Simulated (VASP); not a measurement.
HfO2: single point with r2SCAN

Crystal: HfO2.

```xyz
12
Lattice="5.1940 0.0000 0.0000 0.0000 4.9801 0.0000 0.0000 0.0000 5.0912" Properties=species:S:1:pos:R:3 pbc="T T T"
Hf    0.1706    1.3346    1.2317
Hf    2.4264    1.3346    3.7773
Hf    2.7677    3.6455    1.2317
Hf    5.0234    3.6455    3.7773
O     1.9139    0.3597    1.9313
O     0.6831    0.3597    4.4769
O     3.8197    2.2822    2.5035
O     3.9714    2.2822    5.0491
O     1.3744    2.6979    5.0491
O     1.2226    2.6979    2.5035
O     4.5109    4.6204    1.9313
O     3.2801    4.6204    4.4769
```

This cell differs from its parent crystal: epitaxial xy strain -1.0%.

| Quantity | Value |
| --- | --- |
| Program | VASP 6.6.1 |
| Task | single point |
| Functional | r2SCAN |
| Potentials or basis | VASP PAW PBE potentials, release 64 (Hf_pv, O) |
| Cutoff | 520 eV |
| k mesh | 6 × 6 × 6 |
| Occupations | gaussian, width 0.01 eV |
| Spin | no spin polarisation |

```yaml
Pressure: -0.3 GPa
Largest_force: 0.063 eV/Å
Band_gap_on_the_k_mesh: 4.92 eV (least direct gap 5.08 eV)
```

Forces in eV/Å, atoms in the order of the input:
```
Hf   0.047 -0.015 -0.040
Hf  -0.047 -0.015 -0.040
Hf   0.047  0.015 -0.040
Hf  -0.047  0.015 -0.040
O   -0.027 -0.018  0.007
O    0.027 -0.018  0.007
O   -0.018  0.038  0.033
O    0.018  0.038  0.033
O    0.018 -0.038  0.033
O   -0.018 -0.038  0.033
O   -0.027  0.018  0.007
O    0.027  0.018  0.007
```

Stress tensor (GPa, compression positive):
```
 1.35  0.00  0.00
 0.00  1.36  0.00
 0.00  0.00 -3.60
```

Levels at points of the mesh, in eV from the valence-band top:
```tsv
k point	band 41	band 42	band 43	band 44	band 45	band 46	band 47	band 48
(0.00, 0.00, 0.00)	-0.87	-0.19	-0.07	0.00	5.39	5.79	5.83	6.26
(0.50, 0.00, 0.00)	-0.75	-0.75	-0.44	-0.44	5.71	5.71	6.11	6.11
(0.00, 0.50, 0.00)	-0.82	-0.56	-0.20	-0.09	5.00	5.38	5.46	6.12
(0.50, 0.50, 0.00)	-0.78	-0.78	-0.52	-0.52	5.17	5.17	5.70	5.70
(0.00, 0.00, 0.50)	-0.35	-0.35	-0.24	-0.24	5.18	5.18	5.90	5.90
(0.50, 0.00, 0.50)	-0.70	-0.70	-0.70	-0.70	5.68	5.68	5.68	5.68
(0.00, 0.50, 0.50)	-1.02	-1.02	-0.34	-0.34	5.05	5.05	5.41	5.41
(0.50, 0.50, 0.50)	-0.86	-0.86	-0.86	-0.86	5.17	5.17	5.17	5.17
```

It took 20 min on 1 thread of Oxide Virtual Turin-like Processor (shared host), peak memory 0.46 GiB.

Caveat: the cell differs from its parent crystal (epitaxial xy strain -1.0%); the PAW data sets were made with another functional, which shifts forces and pressure a little; spin-orbit coupling is left out, which moves the levels of the heavy elements. A k mesh can miss the band edges.
